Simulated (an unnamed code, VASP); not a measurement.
**SnO: VASP beside the unnamed code**

```
Sn O
1.0
     3.79265    0.00000    0.00000
     0.00000    3.79265    0.00000
     0.00000    0.00000    4.75821
Sn O
2 2
Direct
  0.50000 0.00000 0.24103
  0.00000 0.50000 0.75897
  0.00000 0.00000 0.00000
  0.50000 0.50000 0.00000
```

Alike in both runs: task single point; functional LDA; k mesh 6 × 6 × 6; occupations fermi-dirac, width 0.02 eV; no spin polarisation.

|  | VASP | unnamed code |
| --- | --- | --- |
| version | VASP 6.6.1 | unnamed code |
| potentials or method | VASP PAW LDA potentials, release 64 (Sn_d, O) | plane waves, PAW |
| plane-wave cutoff (eV) | 520 | 420 |
| valence electrons in the cell | 40 | 40 |

```csv
,VASP,unnamed code,unnamed code less VASP
pressure (GPa),-1.5,-1.9,-0.33
"traceless stress, the component that is largest in VASP (GPa)",0.28,0.24,-0.032
rms of the force components (eV/Å),0.004,0.050,+0.0464
```

LDA's correlation is that of Perdew and Zunger in VASP and of Perdew and Wang (1992) in the unnamed code. Atom by atom the forces differ by 0.046 eV/Å (rms over components).

Run times:

|  | VASP | unnamed code |
| --- | --- | --- |
| wall time | not given | 0.74 s |
| run on | 1 core | 4 threads |
| processor | Intel Xeon 8259CL | AMD EPYC 9R45 (Zen 5) |
| launch command | `mpirun -np 1 vasp_std > vasp.out` | `dft run input.yaml --threads 4 --pin off --max-ram 9216MiB --backend cpu --events-out ev --progress --plain --runs-dir out` |

Each time is that of a single run on a host shared with other jobs, which can slow it. A run may also have computed things that aren't shown. The unnamed code was a development build.
